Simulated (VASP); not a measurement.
Write the native input for VASP 6.6.1 that does the following.

```
Task                   : relaxation of cell and atoms
Functional             : PBE
Potentials or basis    : VASP PAW PBE potentials, release 64 (Na_pv, Os)
Cutoff                 : 600 eV
k mesh                 : 6 × 6 × 6
Occupations            : gaussian, width 0.2 eV
Spin                   : no spin polarisation
Dipole correction      : no
Further INCAR settings : ALGO = Normal; EDIFF = 1e-07; IBRION = 2; EDIFFG = -0.08; NSW = 36; ISIF = 3
```

The structure of NaOs lies in POSCAR:

```
NaOs
1.0
    0.0000000000      2.7452457400      2.7452457400
    2.7452457400      0.0000000000      2.7452457400
    2.7452457400      2.7452457400      0.0000000000
Na Os
1 1
Direct
    0.7500000000      0.7500000000      0.7500000000
    0.5000000000      0.5000000000      0.5000000000
```

The cell was generated, and may not be a known phase.

One way to write it, as run:

INCAR

```
ALGO = Normal ; EDIFF = 1E-7
EDIFFG = -0.08 ; ENCUT = 600
GGA = PE ; GGA_COMPAT = False
IBRION = 2 ; ISIF = 3
ISMEAR = 0 ; LASPH = True
LCHARG = False ; LREAL = False
LWAVE = False ; NELM = 120
NELMIN = 4 ; NSW = 36
PREC = Accurate ; SIGMA = 0.2
```

KPOINTS

```
k-points
0
Gamma
  6 6 6
```

Potentials or basis: VASP PAW PBE potentials, release 64 (Na_pv, Os).

Launch:

```bash
$ cat potpaw_PBE.64/Na_pv/POTCAR potpaw_PBE.64/Os/POTCAR > POTCAR
$ mpirun -np 1 vasp_std > vasp.out
```

It gave:

* Relaxed volume: 35.02 Å³/atom
* Relaxed cell: a = 4.627 Å, b = 4.627 Å, c = 4.627 Å, α = 60.00°, β = 60.00°, γ = 60.00°
* Space group after relaxing (to 0.1 Å): F-43m (No. 216)
* Energy gained by relaxing: 375.4 meV/atom
* Ionic steps: 4
* Pressure after relaxing: -0.3 GPa
* Band gap on the k mesh: zero (an odd number of electrons rules out a gap without spin polarisation)

Caveat: the volume moved by over 15 % at a fixed basis, so the end points are rough; spin-orbit coupling is left out, which moves the levels of the heavy elements.

Wall time 21 s on 1 thread of Intel(R) Xeon(R) Processor (Emerald Rapids), on a shared host, peak memory 0.19 GiB.
